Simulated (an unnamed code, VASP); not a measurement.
# V: VASP beside the unnamed code

```
V
1.0
     4.33070    0.00000    0.00000
    -2.16535    3.75050    0.00000
     0.00000    0.00000    2.32449
V
3
Cartesian
  2.1654 3.7505 0.0000
  0.0000 2.5003 1.1622
  2.1654 1.2502 1.1622
```

Alike in both runs: task single point; functional PBE; k mesh 11 × 11 × 17; occupations fermi-dirac, width 0.1 eV; no spin polarisation.

|  | VASP | unnamed code |
| --- | --- | --- |
| version | VASP 6.6.1 | unnamed code |
| potentials or method | VASP PAW PBE potentials, release 64 (V_sv) | plane waves (420 eV) with PAW, scalar-relativistic |
| plane-wave cutoff (eV) | 520 | 420 |
| valence electrons in the cell | 39 | 39 |

|  | VASP | unnamed code | unnamed code less VASP |
| --- | --- | --- | --- |
| pressure (GPa) | 17.5 | 17.0 | -0.49 |
| traceless stress, the component that is largest in VASP (GPa) | 0.83 | 0.44 | -0.392 |

The functional is the same, so the differences come from potentials, cutoffs and numerics.
